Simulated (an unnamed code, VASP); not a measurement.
## Two plane-wave programs on ZnSe

```
Zn Se
1.0
    -2.86592   -2.86592    0.00000
     2.86592   -2.86592    0.00000
     0.00000    0.00000   11.31368
Zn Se
4 4
Direct
  0.50000 0.50000 0.18999
  0.00000 0.00000 0.44330
  0.50000 0.50000 0.69662
  0.00000 0.00000 0.94993
  0.50000 0.00000 0.31664
  0.00000 0.50000 0.56996
  0.50000 0.00000 0.82327
  0.00000 0.50000 0.06333
```

Alike in both runs: task single point; functional PBE; k mesh 7 × 7 × 3; occupations gaussian, width 0.05 eV; no spin polarisation.

|  | VASP | unnamed code |
| --- | --- | --- |
| version | VASP 6.6.1 | unnamed code |
| potentials or method | VASP PAW PBE potentials, release 64 (Zn, Se) | scalar-relativistic, plane waves, PAW |
| plane-wave cutoff (eV) | 500 | 420 |
| valence electrons in the cell | 72 | 112 |

The unnamed code gave:

```
gap on the k mesh at the Fermi level (eV)                     : 1.17
least direct gap on the mesh (eV)                             : 1.17
pressure (GPa)                                                : 0.9
traceless stress, the component that is largest in VASP (GPa) : -0.41
rms of the force components (eV/Å)                            : 0.186
```

Task: What did VASP give for the same quantities?

Result: gap on the k mesh at the Fermi level (eV): 1.17; least direct gap on the mesh (eV): 1.17; pressure (GPa): 1.1; traceless stress, the component that is largest in VASP (GPa): -0.42; rms of the force components (eV/Å): 0.188.

Atom by atom the forces differ by 0.002 eV/Å (rms over components). VASP's potentials hold 72 valence electrons a cell and the unnamed code's 112, so a difference there can come from the potentials and not from the codes.

How long it took:

- unnamed code: 10 s of wall time on 2 threads of an Intel Xeon 6975P-C (Granite Rapids), started by `dft run input.yaml --threads 2 --pin off --max-ram 5120MiB --backend cpu --events-out ev --progress --plain --runs-dir out`.

Each time is that of a single run on a host shared with other jobs, which can slow it. A run may also have computed things that aren't shown. The unnamed code was a development build.
